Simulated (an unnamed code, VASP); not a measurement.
**Two plane-wave programs on GaH**

Contents of INCAR:

```
SYSTEM = GaH
PREC = Accurate ; ENCUT = 500
EDIFF = 1E-6 ; ISMEAR = 0
SIGMA = 0.1 ; LREAL = .False.
LASPH = .True. ; NELM = 120
ALGO = Normal ; ISIF = 2
LWAVE = .False. ; LCHARG = .True.
GGA = PE ; LELF = .True.
LVHAR = .True. ; NBANDS = 14
GGA_COMPAT = .False.
```

KPOINTS

```
Automatic mesh
0
Gamma
  6 6 6
  0 0 0
```

The input POSCAR:

```
GaH
1.0
    2.6479683678      0.0000000000      0.0000000000
    0.0000000000      2.6479683678      0.0000000000
    0.0000000000      0.0000000000      3.5666153357
Ga H
1 1
Direct
    0.5000000000      0.5000000000      0.5000000000
    0.5000000000      0.5000000000      0.0000000000
```

Input for the unnamed code:

```yaml
crystal:
  lattice:
    - [2.6479683678, 0.0, 0.0]
    - [0.0, 2.6479683678, 0.0]
    - [0.0, 0.0, 3.5666153357]
  atoms:
    - { symbol: Ga, position: [0.5, 0.5, 0.5] }
    - { symbol: H, position: [0.5, 0.5, 0.0] }
basis:
  ecutwfc: 420
kpoints:
  mp_grid: { grid: [6, 6, 6] }
hamiltonian:
  xc: pbe
scf:
  occupations: { method: gaussian, width: 0.1 }
  lower_state_search: "off"
output:
  forces: true
  stress: true
  eigenvalues: true
```

Alike in both runs: task single point; functional PBE; k mesh 6 × 6 × 6; occupations gaussian, width 0.1 eV; no spin polarisation.

```csv
,VASP,unnamed code
version,VASP 6.6.1,unnamed code
potentials or method,"VASP PAW PBE potentials, release 64 (Ga_d, H)","scalar-relativistic, plane waves, PAW"
plane-wave cutoff (eV),500,420
valence electrons in the cell,14,14
```

|  | VASP | unnamed code | unnamed code less VASP |
| --- | --- | --- | --- |
| gap on the k mesh at the Fermi level (eV) | none | none | - |
| pressure (GPa) | 1.2 | 1.2 | 0.00 |
| traceless stress, the component that is largest in VASP (GPa) | -2.27 | -2.30 | -0.032 |

A gap of «none» marks a metal or a gap that the smearing closes. With one functional, cell and mesh, what is left measures potentials, basis and numerics.

The k mesh is coarse, so the values compare programs but aren't converged.

How long it took:

- unnamed code: 0.89 s of wall time on 1 thread of an Arm Neoverse V1, started by `dft run input.yaml --threads 1 --pin off --max-ram 2560MiB --backend cpu --events-out ev --progress --plain --runs-dir out`.

Each run was timed once on a host shared with other jobs, which can slow it. A run may also have computed things that aren't shown. The unnamed code was a development build. These times show the scale of the cost.
